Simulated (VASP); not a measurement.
# AgCl (P6_3/mmc) in VASP: relaxation of cell and atoms with r2SCAN

Aim: the relaxation of cell and atoms of AgCl with r2SCAN.

Everything below comes from runs of VASP 6.6.1. Logs are shortened: lines on timing, memory, paths and dates and some standing lists are left out, and cuts for length are marked.

## (1) The cell of the first run

Symmetry: P6_3/mmc, No. 194, hexagonal system. Conventional cell: a = 4.074 Å, b = 4.074 Å, c = 6.200 Å, α = 90.00°, β = 90.00°, γ = 120.00°. Within 3.7 Å of Ag (site symmetry -3m) lie 6 Cl at 2.82 Å and 2 Ag at 3.10 Å. Cl (site symmetry -6m2) has 6 Ag at 2.82 Å within 3.7 Å.

## (2) Relaxation of cell and atoms, r2SCAN

The input, POSCAR:

```
AgCl
1.0
    4.0739374315      0.0000000000      0.0000000000
   -2.0369687158      3.5281333091      0.0000000000
    0.0000000000      0.0000000000      6.1998351357
Ag Cl
2 2
Direct
    0.0000000000      0.0000000000      0.0000000000
    0.0000000000      0.0000000000      0.5000000000
    0.3333333333      0.6666666667      0.2500000000
    0.6666666667      0.3333333333      0.7500000000
```

The input, INCAR.step1:

```
SYSTEM = AgCl
ALGO     = Normal         ! electronic algorithm
EDIFF    = 1E-4           ! SCF threshold, eV
ENCUT    = 600            ! plane-wave cutoff, eV
GGA      = PE             ! functional
ISMEAR   = -1             ! smearing method
LASPH    = .True.         ! aspherical terms in the spheres
LCHARG   = .False.        ! write CHGCAR
LREAL    = .False.        ! projectors in reciprocal space
LWAVE    = .True.         ! write WAVECAR
NELM     = 100            ! most SCF steps
PREC     = Accurate       ! precision mode
SIGMA    = 0.02           ! smearing width, eV
```

The input, INCAR.step2:

```
SYSTEM = AgCl
ALGO     = Normal         ! electronic algorithm
EDIFF    = 1E-6           ! SCF threshold, eV
EDIFFG   = -0.005         ! ionic threshold
ENCUT    = 600            ! plane-wave cutoff, eV
IBRION   = 2              ! ionic algorithm
ISIF     = 3              ! what is computed and relaxed
ISMEAR   = -1             ! smearing method
ISTART   = 1            
LASPH    = .True.         ! aspherical terms in the spheres
LCHARG   = .False.        ! write CHGCAR
LMIXTAU  = .True.       
LREAL    = .False.        ! projectors in reciprocal space
LWAVE    = .False.        ! write WAVECAR
METAGGA  = R2SCAN         ! meta-GGA
NELM     = 100            ! most SCF steps
NSW      = 80             ! ionic steps
PREC     = Accurate       ! precision mode
SIGMA    = 0.02           ! smearing width, eV
```

The input, KPOINTS:

```
k-points
0
Gamma
  6 6 4
  0 0 0
```

Potentials or basis: VASP PAW PBE potentials, release 64 (Ag, Cl).

Run with:

```bash
$ cat potpaw_PBE.64/Ag/POTCAR potpaw_PBE.64/Cl/POTCAR > POTCAR
$ cp INCAR.step1 INCAR
$ mpirun -np 1 vasp_std > vasp.out
$ cp INCAR.step2 INCAR
$ mpirun -np 1 vasp_std > vasp.out
```

OUTCAR:

```text
SYSTEM = AgCl
   EDIFF = 1E-6
   EDIFFG = -0.005
   ENCUT = 600
   IBRION = 2
   ISIF = 3
   ISMEAR = -1
   ISTART = 1
   LASPH = .True.
   LREAL = .False.
   METAGGA = R2SCAN
   NELM = 100
   NSW = 80
   PREC = Accurate

 ion  position               nearest neighbor table
   1  0.000  0.000  0.000-   3 2.82   4 2.82   4 2.82   3 2.82   4 2.82   3 2.82   2 3.10   2 3.10

   2  0.000  0.000  0.500-   3 2.82   4 2.82   4 2.82   3 2.82   4 2.82   3 2.82   1 3.10   1 3.10

   3  0.333  0.667  0.250-   1 2.82   2 2.82   1 2.82   2 2.82   1 2.82   2 2.82
   4  0.667  0.333  0.750-   1 2.82   2 2.82   1 2.82   2 2.82   1 2.82   2 2.82

  LATTYP: Found a hexagonal cell.
 ALAT       =     4.0739374315
 C/A-ratio  =     1.5218287566

  Lattice vectors:

 A1 = (   4.0739374315,   0.0000000000,   0.0000000000)
 A2 = (  -2.0369687158,   3.5281333091,   0.0000000000)
 A3 = (   0.0000000000,   0.0000000000,   6.1998351357)

Analysis of symmetry for initial positions (statically):
=====================================================================
 Subroutine PRICEL returns:
 Original cell was already a primitive cell.

 Routine SETGRP: Setting up the symmetry group for a
 hexagonal supercell.

 Subroutine GETGRP returns: Found 24 space group operations
 (whereof 12 operations were pure point group operations)
 out of a pool of 24 trial point group operations.

The static configuration has the point symmetry D_3d.
 The point group associated with its full space group is D_6h.

Analysis of symmetry for dynamics (positions and initial velocities):
=====================================================================
 Subroutine PRICEL returns:
 Original cell was already a primitive cell.

 Routine SETGRP: Setting up the symmetry group for a
 hexagonal supercell.

 Subroutine GETGRP returns: Found 24 space group operations
 (whereof 12 operations were pure point group operations)
 out of a pool of 24 trial point group operations.

The dynamic configuration has the point symmetry D_3d.
 The point group associated with its full space group is D_6h.

 Subroutine INISYM returns: Found 24 space group operations
 (whereof 12 operations are pure point group operations),
 and found     1 'primitive' translations

----------------------------------------------------------------------------------------

                                     Primitive cell

  volume of cell :      89.1127

  direct lattice vectors                    reciprocal lattice vectors
     4.073937432  0.000000000  0.000000000     0.245462778  0.141718001  0.000000000
    -2.036968716  3.528133309  0.000000000     0.000000000  0.283436002  0.000000000
     0.000000000  0.000000000  6.199835136     0.000000000  0.000000000  0.161294612

  length of vectors
     4.073937432  4.073937432  6.199835136     0.283436002  0.283436002  0.161294612

  position of ions in fractional coordinates (direct lattice)
     0.000000000  0.000000000  0.000000000
     0.000000000  0.000000000  0.500000000
     0.333333333  0.666666667  0.250000000
     0.666666667  0.333333333  0.750000000

  ion indices of the primitive-cell ions
   primitive index   ion index
                 1           1
                 2           2
                 3           3
                 4           4

----------------------------------------------------------------------------------------

 KPOINTS: k-points

Automatic generation of k-mesh.
 Grid dimensions read from file:
 generate k-points for:    6    6    4

 Generating k-lattice:

  Cartesian coordinates                     Fractional coordinates (reciprocal lattice)
     0.040910463  0.023619667  0.000000000     0.166666667 -0.000000000  0.000000000
     0.000000000  0.047239334  0.000000000     0.000000000  0.166666667  0.000000000
     0.000000000  0.000000000  0.040323653     0.000000000  0.000000000  0.250000000

  Length of vectors
     0.047239334  0.047239334  0.040323653

  Shift w.r.t. Gamma in fractional coordinates (k-lattice)
     0.000000000  0.000000000  0.000000000

 Subroutine IBZKPT returns following result:
 ===========================================

 Found     21 irreducible k-points:

 Following reciprocal coordinates:
            Coordinates               Weight
  0.000000  0.000000  0.000000      1.000000
  0.166667 -0.000000  0.000000      6.000000
  0.333333 -0.000000  0.000000      6.000000
  0.500000  0.000000  0.000000      3.000000
  0.166667  0.166667  0.000000      6.000000
  0.333333  0.166667  0.000000     12.000000
[... 13 lines left out ...]
  0.333333  0.166667  0.500000     12.000000
  0.333333  0.333333  0.500000      2.000000
   k-points           NKPTS =     21   k-points in BZ     NKDIM =     21   number of bands    NBANDS=     22
   number of dos      NEDOS =    301   number of ions     NIONS =      4
   total plane-waves  NPLWV =  64800
   dimension x,y,z NGX =    36 NGY =   36 NGZ =   50
   dimension x,y,z NGXF=    72 NGYF=   72 NGZF=  100
   ions per type =               2   2
   NGX,Y,Z   is equivalent  to a cutoff of  14.69, 14.69, 13.41 a.u.
   NGXF,Y,Z  is equivalent  to a cutoff of  29.38, 29.38, 26.81 a.u.
 SYSTEM =  AgCl
   PREC   = accura    normal or accurate (medium, high low for compatibility)
   ISTART =      1    job   : 0-new  1-cont  2-samecut
   ICHARG =      0    charge: 1-file 2-atom 10-const
   ISPIN  =      1    spin polarized calculation?
   LNONCOLLINEAR =      F non collinear calculations
   LSORBIT =      F    spin-orbit coupling
   LASPH  =      T    aspherical Exc in radial PAW
   ENCUT  =  600.0 eV  44.10 Ry    6.64 a.u.   8.14  8.14 12.38*2*pi/ulx,y,z
   NELM   =    100;   NELMIN=  2; NELMDL=  0     # of ELM steps
   EDIFF  = 0.1E-05   stopping-criterion for ELM
   LREAL  =      F    real-space projection
   EDIFFG = -.5E-02   stopping-criterion for IOM
   NSW    =     80    number of steps for IOM
   IBRION =      2    ionic relax: 0-MD 1-quasi-New 2-CG
   NFREE  =      1    steps in history (QN), initial steepest desc. (CG)
   ISIF   =      3    stress and relaxation
   ISYM   =      2    0-nonsym 1-usesym 2-fastsym
   POTIM  = 0.5000    time-step for ionic-motion
   TEBEG  =    0.0;   TEEND  =   0.0 temperature during run
   PSTRESS=    0.0 pullay stress
   NELECT =      36.0000    total number of electrons
   NUPDOWN=      -1.0000    fix difference up-down
   EMIN   =  10.00;   EMAX   =-10.00  energy-range for DOS
   EFERMI =   0.00;   METHOD = LEGACY
   ISMEAR =    -1;   SIGMA  =   0.02  broadening in eV -4-tet -1-fermi 0-gaus
   EFERMI_NEDOS =   21; number of points for ismear=-14 and -15
   IALGO  =     38    algorithm
   IMIX   =      4    mixing-type and parameters
     AMIX     =   0.40;   BMIX     =  1.00
     AMIX_MAG =   1.60;   BMIX_MAG =  1.00
  volume/ion in A,a.u.               =      22.28       150.34
  Fermi-wavevector in a.u.,A,eV,Ry     =   1.210215  2.286975 19.927367  1.464620
  Thomas-Fermi vector in A             =   2.345768
   LORBIT       =      0    0 simple, 1 ext, 2 COOP (PROOUT), +10 PAW based schemes
   METAGGA = R2SCAN    functional components
   LHFCALC =     F    Hartree Fock is set to
   AEXX    =    0.0000 exact exchange contribution
   IVDW    =     0    specifies the selected vdW correction
   LEPSILON=     F    determine dielectric tensor
   LRPA    =     F    only Hartree local field effects (RPA)
 conjugate gradient relaxation of ions
 non-spin polarized calculation
  energy-cutoff  :      600.00
  volume of cell :       89.11
 maximum number of plane-waves:      2994
 NGX is ok and might be reduce to    36

--------------------------------------- Ionic step        1  -------------------------------------------

 number of electron      36.0000001 magnetization

 Free energy of the ion-electron system (eV)
  ---------------------------------------------------
  ext. energy  EPLUGINS =         0.00000000
  ---------------------------------------------------
  free energy    TOTEN  =       -57.24738290 eV

  energy without entropy =      -57.24738290  energy(sigma->0) =      -57.24738290

------------------------ aborting loop because EDIFF is reached ----------------------------------------

  FORCE on cell =-STRESS in cart. coord.  units (eV):
  Direction    XX          YY          ZZ          XY          YZ          ZX
  --------------------------------------------------------------------------------------
  -------------------------------------------------------------------------------------
  Total       -0.9755054     -0.9755054     -0.8274334      0.0000000      0.0000000      0.0000000
  in kB      -17.5388362    -17.5388362    -14.8766156      0.0000000      0.0000000      0.0000000
  external PRESSURE =     -16.6514293 kB  Pullay stress =       0.0000000 kB

 VOLUME and BASIS-vectors are now :
 -----------------------------------------------------------------------------
  energy-cutoff  :      600.00
  volume of cell :       89.11
      direct lattice vectors                 reciprocal lattice vectors
     4.073937432  0.000000000  0.000000000     0.245462778  0.141718001  0.000000000
    -2.036968716  3.528133309  0.000000000     0.000000000  0.283436002  0.000000000
     0.000000000  0.000000000  6.199835136     0.000000000  0.000000000  0.161294612
[... 153 lines left out ...]
 POSITION                                       TOTAL-FORCE (eV/Angst)
 -----------------------------------------------------------------------------------
     -0.00000      0.00000     -0.00000         0.000000      0.000000     -0.000000
     -0.00000      0.00000      3.07885         0.000000      0.000000     -0.000000
     -0.00000      2.31957      1.53943         0.000000     -0.000000      0.000000
      2.00881      1.15978      4.61828        -0.000000      0.000000     -0.000000
 -----------------------------------------------------------------------------------
    total drift:                               -0.000000      0.000000     -0.000000

  FREE ENERGIE OF THE ION-ELECTRON SYSTEM (eV)
  ---------------------------------------------------
  free  energy   TOTEN  =       -57.2641982211 eV

  energy  without entropy=      -57.2641982211  energy(sigma->0) =      -57.26419822

--------------------------------------- Ionic step        6  -------------------------------------------

 number of electron      36.0000007 magnetization

 Free energy of the ion-electron system (eV)
  ---------------------------------------------------
  ext. energy  EPLUGINS =         0.00000000
  ---------------------------------------------------
  free energy    TOTEN  =       -57.26432789 eV

  energy without entropy =      -57.26432789  energy(sigma->0) =      -57.26432789

 E-fermi :   3.7278     XC(G=0): -10.4269

 val. band max:        3.3091941869   @ k =   0.0000   0.0000   0.0000
 cond. band min:       4.7399984654   @ k =   0.0000   0.0000   0.0000
 fundamental gap:      1.4308042785
 Fermi energy:         3.7278051702

 k-point     1 :       0.0000    0.0000    0.0000
  band No.  band energies     occupation
      1     -12.3245      2.00000
      2     -11.8462      2.00000
      3      -1.7549      2.00000
      4      -1.0104      2.00000
      5      -1.0104      2.00000
      6       0.1606      2.00000
[... 14 lines left out ...]
     21      11.1120      0.00000
     22      11.7838      0.00000
[... 520 lines left out ...]
 POSITION                                       TOTAL-FORCE (eV/Angst)
 -----------------------------------------------------------------------------------
      4.00737      0.00000      6.19034         0.000000      0.000000      0.000000
      4.00737      0.00000      3.09517         0.000000     -0.000000      0.000000
     -0.00000      2.31365      1.54758        -0.000000      0.000000     -0.000000
      2.00368      1.15683      4.64275         0.000000     -0.000000      0.000000
 -----------------------------------------------------------------------------------
    total drift:                                0.000000      0.000000      0.000000

  FREE ENERGIE OF THE ION-ELECTRON SYSTEM (eV)
  ---------------------------------------------------
  free  energy   TOTEN  =       -57.2643278902 eV

  energy  without entropy=      -57.2643278902  energy(sigma->0) =      -57.26432789

 reached required accuracy - stopping structural energy minimisation
```

Run time: 15 min. Hardware: 1 thread of AMD EPYC 9R14 (Zen 4), shared host; peak memory 0.26 GiB.

What came out:

- Free energy: -57.2643 eV
- Relaxed volume: 21.52 Å³/atom
- Relaxed cell: a = 4.007 Å, b = 4.007 Å, c = 6.190 Å, α = 90.00°, β = 90.00°, γ = 120.00°
- Space group after relaxing (to 0.1 Å): P6_3/mmc (No. 194)
- Energy gained by relaxing: 4.2 meV/atom
- Ionic steps: 6
- Pressure after relaxing: 0.0 GPa
- Band gap on the k mesh: 1.43 eV

Step by step:
```csv
step,energy change (eV),largest force (eV/Å),pressure (GPa),volume (Å³)
1,0.0000,0.0000,-1.67,89.11
2,-0.0165,0.0000,-0.05,86.16
3,-0.0165,0.0000,0.00,86.06
4,-0.0166,0.0000,0.01,86.07
5,-0.0168,0.0000,0.00,86.08
6,-0.0169,0.0000,0.00,86.09
```

Final structure:
```xyz
4
Lattice="4.0074 0.0000 0.0000 -2.0037 3.4705 0.0000 0.0000 0.0000 6.1903" Properties=species:S:1:pos:R:3 pbc="T T T"
Ag    4.0074    0.0000    6.1903
Ag    4.0074    0.0000    3.0952
Cl    0.0000    2.3137    1.5476
Cl    2.0037    1.1568    4.6428
```

Caveat: the PAW data sets were made with another functional, which shifts forces and pressure a little.
